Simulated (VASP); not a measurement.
# Na (Im-3m) in VASP: single point with revPBE

Aim: the single point of Na with revPBE.

Everything below comes from runs of VASP 6.6.1. Logs are shortened: lines on timing, memory, paths and dates and some standing lists are left out, and cuts for length are marked.

## Step 1: The cell of the first run

It takes space group Im-3m (No. 229, cubic). The conventional cell has a = 4.282 Å, b = 4.282 Å, c = 4.282 Å, α = 90.00°, β = 90.00°, γ = 90.00°. Within 4.9 Å of Na (site symmetry m-3m) lie 14 Na at 3.71 to 4.28 Å.

## Step 2: Single point, revPBE

INCAR reads:

```
SYSTEM = Na
ALGO     = Normal         ! electronic algorithm
EDIFF    = 1E-6           ! SCF threshold, eV
ENCUT    = 500            ! plane-wave cutoff, eV
GGA      = RE             ! functional
GGA_COMPAT= .FALSE.      
ISIF     = 2              ! what is computed and relaxed
ISMEAR   = -1             ! smearing method
LASPH    = .TRUE.         ! aspherical terms in the spheres
LCHARG   = .FALSE.        ! write CHGCAR
LREAL    = .FALSE.        ! projectors in reciprocal space
LWAVE    = .FALSE.        ! write WAVECAR
NBANDS   = 10             ! bands
NELM     = 120            ! most SCF steps
PREC     = Accurate       ! precision mode
SIGMA    = 0.1            ! smearing width, eV
```

KPOINTS reads:

```
k-points
0
G
  10 10 10
  0 0 0
```

POSCAR reads:

```
Na
1.0
   -2.1410000000      2.1410000000      2.1410000000
    2.1410000000     -2.1410000000      2.1410000000
    2.1410000000      2.1410000000     -2.1410000000
Na
1
Direct
    0.0000000000      0.0000000000      0.0000000000
```

Potentials or basis: VASP PAW PBE potentials, release 64 (Na_pv).

Run with:

```
> cat potpaw_PBE.64/Na_pv/POTCAR > POTCAR
> mpirun -np 1 vasp_std > vasp.out
```

OUTCAR:

```text
SYSTEM = Na
   EDIFF = 1E-6
   ENCUT = 500
   GGA = RE
   ISIF = 2
   ISMEAR = -1
   LASPH = .TRUE.
   LREAL = .FALSE.
   NELM = 120
   PREC = Accurate

 ion  position               nearest neighbor table
   1  0.000  0.000  0.000-

  LATTYP: Found a body centered cubic cell.
 ALAT       =     4.2820000000

  Lattice vectors:

 A1 = (  -2.1410000000,   2.1410000000,   2.1410000000)
 A2 = (   2.1410000000,  -2.1410000000,   2.1410000000)
 A3 = (   2.1410000000,   2.1410000000,  -2.1410000000)

Analysis of symmetry for initial positions (statically):
=====================================================================
 Subroutine PRICEL returns:
 Original cell was already a primitive cell.

 Routine SETGRP: Setting up the symmetry group for a
 body centered cubic supercell.

 Subroutine GETGRP returns: Found 48 space group operations
 (whereof 48 operations were pure point group operations)
 out of a pool of 48 trial point group operations.

The static configuration has the point symmetry O_h .

Analysis of symmetry for dynamics (positions and initial velocities):
=====================================================================
 Subroutine PRICEL returns:
 Original cell was already a primitive cell.

 Routine SETGRP: Setting up the symmetry group for a
 body centered cubic supercell.

 Subroutine GETGRP returns: Found 48 space group operations
 (whereof 48 operations were pure point group operations)
 out of a pool of 48 trial point group operations.

The dynamic configuration has the point symmetry O_h .

 Subroutine INISYM returns: Found 48 space group operations
 (whereof 48 operations are pure point group operations),
 and found     1 'primitive' translations

----------------------------------------------------------------------------------------

                                     Primitive cell

  volume of cell :      39.2564

  direct lattice vectors                    reciprocal lattice vectors
    -2.141000000  2.141000000  2.141000000     0.000000000  0.233535731  0.233535731
     2.141000000 -2.141000000  2.141000000     0.233535731  0.000000000  0.233535731
     2.141000000  2.141000000 -2.141000000     0.233535731  0.233535731  0.000000000

  length of vectors
     3.708320779  3.708320779  3.708320779     0.330269398  0.330269398  0.330269398

  position of ions in fractional coordinates (direct lattice)
     0.000000000  0.000000000  0.000000000

  ion indices of the primitive-cell ions
   primitive index   ion index
                 1           1

----------------------------------------------------------------------------------------

 KPOINTS: k-points

Automatic generation of k-mesh.
 Grid dimensions read from file:
 generate k-points for:   10   10   10

 Generating k-lattice:

  Cartesian coordinates                     Fractional coordinates (reciprocal lattice)
     0.000000000  0.023353573  0.023353573     0.100000000  0.000000000  0.000000000
     0.023353573  0.000000000  0.023353573     0.000000000  0.100000000  0.000000000
     0.023353573  0.023353573  0.000000000     0.000000000  0.000000000  0.100000000

  Length of vectors
     0.033026940  0.033026940  0.033026940

  Shift w.r.t. Gamma in fractional coordinates (k-lattice)
     0.000000000  0.000000000  0.000000000

 Subroutine IBZKPT returns following result:
 ===========================================

 Found     47 irreducible k-points:

 Following reciprocal coordinates:
            Coordinates               Weight
  0.000000  0.000000  0.000000      1.000000
  0.100000  0.000000  0.000000     12.000000
  0.200000  0.000000  0.000000     12.000000
  0.300000  0.000000  0.000000     12.000000
  0.400000  0.000000  0.000000     12.000000
  0.500000  0.000000  0.000000      6.000000
[... 16 lines left out ...]
  0.300000  0.300000  0.100000      8.000000
 -0.300000  0.300000  0.100000     24.000000
 [... further k-points ...]
   k-points           NKPTS =     47   k-points in BZ     NKDIM =     47   number of bands    NBANDS=     10
   number of dos      NEDOS =    301   number of ions     NIONS =      1
   total plane-waves  NPLWV =  21952
   dimension x,y,z NGX =    28 NGY =   28 NGZ =   28
   dimension x,y,z NGXF=    56 NGYF=   56 NGZF=   56
   ions per type =               1
   NGX,Y,Z   is equivalent  to a cutoff of  12.55, 12.55, 12.55 a.u.
   NGXF,Y,Z  is equivalent  to a cutoff of  25.11, 25.11, 25.11 a.u.
 SYSTEM =  Na
   PREC   = accura    normal or accurate (medium, high low for compatibility)
   ISTART =      0    job   : 0-new  1-cont  2-samecut
   ICHARG =      2    charge: 1-file 2-atom 10-const
   ISPIN  =      1    spin polarized calculation?
   LNONCOLLINEAR =      F non collinear calculations
   LSORBIT =      F    spin-orbit coupling
   LASPH  =      T    aspherical Exc in radial PAW
   ENCUT  =  500.0 eV  36.75 Ry    6.06 a.u.   6.76  6.76  6.76*2*pi/ulx,y,z
   NELM   =    120;   NELMIN=  2; NELMDL= -5     # of ELM steps
   EDIFF  = 0.1E-05   stopping-criterion for ELM
   LREAL  =      F    real-space projection
   EDIFFG = 0.1E-04   stopping-criterion for IOM
   NSW    =      0    number of steps for IOM
   IBRION =     -1    ionic relax: 0-MD 1-quasi-New 2-CG
   NFREE  =      0    steps in history (QN), initial steepest desc. (CG)
   ISIF   =      2    stress and relaxation
   ISYM   =      2    0-nonsym 1-usesym 2-fastsym
   POTIM  = 0.5000    time-step for ionic-motion
   TEBEG  =    0.0;   TEEND  =   0.0 temperature during run
   PSTRESS=    0.0 pullay stress
   NELECT =       7.0000    total number of electrons
   NUPDOWN=      -1.0000    fix difference up-down
   EMIN   =  10.00;   EMAX   =-10.00  energy-range for DOS
   EFERMI =   0.00;   METHOD = LEGACY
   ISMEAR =    -1;   SIGMA  =   0.10  broadening in eV -4-tet -1-fermi 0-gaus
   EFERMI_NEDOS =   21; number of points for ismear=-14 and -15
   IALGO  =     38    algorithm
   IMIX   =      4    mixing-type and parameters
     AMIX     =   0.40;   BMIX     =  1.00
     AMIX_MAG =   1.60;   BMIX_MAG =  1.00
  volume/ion in A,a.u.               =      39.26       264.91
  Fermi-wavevector in a.u.,A,eV,Ry     =   0.921448  1.741284 11.552251  0.849066
  Thomas-Fermi vector in A             =   2.046866
   LORBIT       =      0    0 simple, 1 ext, 2 COOP (PROOUT), +10 PAW based schemes
   GGA     = RE    functional components
   LHFCALC =     F    Hartree Fock is set to
   AEXX    =    0.0000 exact exchange contribution
   IVDW    =     0    specifies the selected vdW correction
   LEPSILON=     F    determine dielectric tensor
   LRPA    =     F    only Hartree local field effects (RPA)
 non-spin polarized calculation
  energy-cutoff  :      500.00
  volume of cell :       39.26
 maximum number of plane-waves:      1008
   NGX = 13   NGY = 13   NGZ = 13

 number of electron       7.0000011 magnetization

 Free energy of the ion-electron system (eV)
  ---------------------------------------------------
  ext. energy  EPLUGINS =         0.00000000
  ---------------------------------------------------
  free energy    TOTEN  =        -1.20838905 eV

  energy without entropy =       -1.18960635  energy(sigma->0) =       -1.19899770

 E-fermi :   0.2611     XC(G=0):  -6.2342

 val. band max:        0.2439879453   @ k =  -0.3000   0.4000   0.2000
 cond. band min:       0.4019679671   @ k =  -0.4000   0.4000   0.2000
 fundamental gap:      0.1579800218
 Fermi energy:         0.2611327961

 k-point     1 :       0.0000    0.0000    0.0000
  band No.  band energies     occupation
      1     -24.6860      2.00000
      2     -24.6860      2.00000
      3     -24.6860      2.00000
      4      -2.8806      2.00000
      5      11.6790      0.00000
      6      11.6791      0.00000
      7      11.6791      0.00000
      8      12.5919      0.00000
      9      12.5919      0.00000
     10      13.0678      0.00000

 k-point     2 :       0.1000    0.0000    0.0000
  band No.  band energies     occupation
      1     -24.6888      2.00000
      2     -24.6870      2.00000
      3     -24.6860      2.00000
      4      -2.7116      2.00000
      5       9.7537      0.00000
      6      10.7575      0.00000
      7      11.0808      0.00000
      8      11.5307      0.00000
      9      11.9934      0.00000
     10      13.4412      0.00000

 k-point     3 :       0.2000    0.0000    0.0000
  band No.  band energies     occupation
      1     -24.6960      2.00000
      2     -24.6894      2.00000
      3     -24.6860      2.00000
      4      -2.2077      2.00000
      5       7.2566      0.00000
      6       9.6778      0.00000
      7      10.2565      0.00000
      8      10.5130      0.00000
      9      11.4618      0.00000
     10      13.8012      0.00000

 k-point     4 :       0.3000    0.0000    0.0000
  band No.  band energies     occupation
      1     -24.7047      2.00000
      2     -24.6925      2.00000
      3     -24.6860      2.00000
      4      -1.3781      2.00000
      5       4.9852      0.00000
      6       8.8804      0.00000
      7       9.6293      0.00000
      8       9.7826      0.00000
      9      10.8545      0.00000
     10      14.4825      0.00000

 k-point     5 :       0.4000    0.0000    0.0000
  band No.  band energies     occupation
      1     -24.7118      2.00000
      2     -24.6949      2.00000
      3     -24.6860      2.00000
      4      -0.2389      1.98661
      5       2.9806      0.00000
      6       8.3978      0.00000
      7       9.2483      0.00000
      8       9.3450      0.00000
      9      10.4223      0.00000
     10      15.3258      0.00000

 k-point     6 :       0.5000    0.0000    0.0000
  band No.  band energies     occupation
      1     -24.7145      2.00000
      2     -24.6958      2.00000
      3     -24.6860      2.00000
      4       0.9958      0.00129
      5       1.4578      0.00001
      6       8.2365      0.00000
      7       9.1210      0.00000
      8       9.1994      0.00000
      9      10.2693      0.00000
     10      15.9532      0.00000
[... 183 lines left out ...]
 k-point    21 :       0.3000    0.2000    0.1000
  band No.  band energies     occupation
      1     -24.7085      2.00000
      2     -24.6987      2.00000
      3     -24.6910      2.00000
      4       1.1747      0.00022
      5       2.7860      0.00000
      6       4.4227      0.00000
      7       6.2992      0.00000
      8      13.6313      0.00000
      9      14.8658      0.00000
     10      15.4922      0.00000

 k-point    22 :      -0.2000    0.2000    0.1000
  band No.  band energies     occupation
      1     -24.6959      2.00000
      2     -24.6904      2.00000
      3     -24.6883      2.00000
      4      -2.0407      2.00000
      5       7.3677      0.00000
      6       8.6211      0.00000
      7       9.3893      0.00000
      8      10.9901      0.00000
      9      11.5687      0.00000
     10      13.0195      0.00000

 k-point    23 :       0.3000    0.3000    0.1000
  band No.  band energies     occupation
      1     -24.7038      2.00000
      2     -24.7038      2.00000
      3     -24.6919      2.00000
      4       2.3613      0.00000
      5       2.3614      0.00000
      6       3.2584      0.00000
      7       6.0979      0.00000
      8      14.7317      0.00000
      9      14.7317      0.00000
     10      15.6090      0.00000

 k-point    24 :      -0.3000    0.3000    0.1000
  band No.  band energies     occupation
      1     -24.7044      2.00000
      2     -24.6935      2.00000
      3     -24.6882      2.00000
      4      -1.2136      2.00000
      5       5.1264      0.00000
      6       7.8813      0.00000
      7       8.7645      0.00000
      8      10.9251      0.00000
      9      11.4190      0.00000
     10      12.4657      0.00000

 [... further k-points ...]
[... 5 lines left out ...]
  --------------------------------------------------------------------------------------
  -------------------------------------------------------------------------------------
  Total        0.0091093      0.0091093      0.0091093      0.0000000     -0.0000000      0.0000000
  in kB        0.3717813      0.3717813      0.3717813      0.0000000     -0.0000000      0.0000000
  external PRESSURE =       0.3717813 kB  Pullay stress =       0.0000000 kB

 VOLUME and BASIS-vectors are now :
 -----------------------------------------------------------------------------
  energy-cutoff  :      500.00
  volume of cell :       39.26
      direct lattice vectors                 reciprocal lattice vectors
    -2.141000000  2.141000000  2.141000000     0.000000000  0.233535731  0.233535731
     2.141000000 -2.141000000  2.141000000     0.233535731  0.000000000  0.233535731
     2.141000000  2.141000000 -2.141000000     0.233535731  0.233535731  0.000000000

 POSITION                                       TOTAL-FORCE (eV/Angst)
 -----------------------------------------------------------------------------------
      0.00000      0.00000      0.00000         0.000000      0.000000      0.000000
 -----------------------------------------------------------------------------------
    total drift:                               -0.000000     -0.000000     -0.000000

  FREE ENERGIE OF THE ION-ELECTRON SYSTEM (eV)
  ---------------------------------------------------
  free  energy   TOTEN  =        -1.2083890505 eV

  energy  without entropy=       -1.1896063542  energy(sigma->0) =       -1.19899770
```

Run time: 8.5 s. Hardware: 1 thread of Intel Xeon (Emerald Rapids), shared host; peak memory 0.15 GiB.

Results:

| Item | Value |
| --- | --- |
| Free energy | -1.2084 eV |
| Pressure | 0.0 GPa |
| Band gap on the k mesh | zero (an odd number of electrons rules out a gap without spin polarisation) |

Caveat: the PAW data sets were made with another functional, which shifts forces and pressure a little.

The gap in the log of VASP goes by the Fermi energy; the results here count the filled bands.